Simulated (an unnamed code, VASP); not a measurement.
AlGa3N4 in VASP and in the unnamed code

```
CELL_PARAMETERS angstrom
0.00000 -3.16498 0.00000
0.00359 0.00000 -5.47849
10.28470 -1.26599 0.00024
ATOMIC_POSITIONS crystal
Al 0.16174 0.33264 0.84565
Al 0.36174 0.33264 0.34565
Ga 0.46204 0.66508 0.09491
Ga 0.26204 0.66508 0.59491
Ga 0.96205 0.16844 0.09486
Ga 0.76205 0.16844 0.59486
Ga 0.86189 0.83382 0.34528
Ga 0.66189 0.83382 0.84528
N 0.13793 0.65990 0.90518
N 0.33793 0.65990 0.40518
N 0.63833 0.17362 0.90417
N 0.83833 0.17362 0.40417
N 0.93777 0.83378 0.15557
N 0.73777 0.83378 0.65557
N 0.43561 0.33270 0.16097
N 0.23561 0.33270 0.66097
```

Alike in both runs: task single point; functional PBEsol; k mesh 8 × 5 × 3; occupations gaussian, width 0.05 eV; no spin polarisation.

|  | VASP | unnamed code |
| --- | --- | --- |
| version | VASP 6.6.1 | unnamed code |
| potentials or method | VASP PAW PBE potentials, release 64 (Al, Ga_d, N) | scalar-relativistic, plane waves, PAW |
| plane-wave cutoff (eV) | 520 | 420 |
| valence electrons in the cell | 124 | 124 |

The unnamed code gave:

```
gap on the k mesh at the Fermi level (eV)                     : 1.73
least direct gap on the mesh (eV)                             : 1.73
pressure (GPa)                                                : -1.2
traceless stress, the component that is largest in VASP (GPa) : -5.05
rms of the force components (eV/Å)                            : 0.338
```

**Question.** What did VASP give for the same quantities?

**Answer.** gap on the k mesh at the Fermi level (eV): 1.74; least direct gap on the mesh (eV): 1.74; pressure (GPa): -1.4; traceless stress, the component that is largest in VASP (GPa): -5.08; rms of the force components (eV/Å): 0.336.

VASP's potentials were made for PBE, not for PBEsol. Atom by atom the forces differ by 0.009 eV/Å (rms over components).

Cost of the runs:

|  | VASP | unnamed code |
| --- | --- | --- |
| wall time | not given | 75 s |
| run on | 1 MPI rank | 2 threads |
| processor | AMD EPYC 7R13 (Zen 3) | Arm Neoverse V2 |
| GPUs | 1 NVIDIA H100 GPU | none |
| launch command | `mpirun -np 1 vasp_std > vasp.out` | `dft run input.yaml --threads 2 --pin off --max-ram 5120MiB --backend cpu --events-out ev --progress --plain --runs-dir out` |

Each run was timed once on a host shared with other jobs, which can slow it. A run may also have computed things that aren't shown. The unnamed code was a development build.
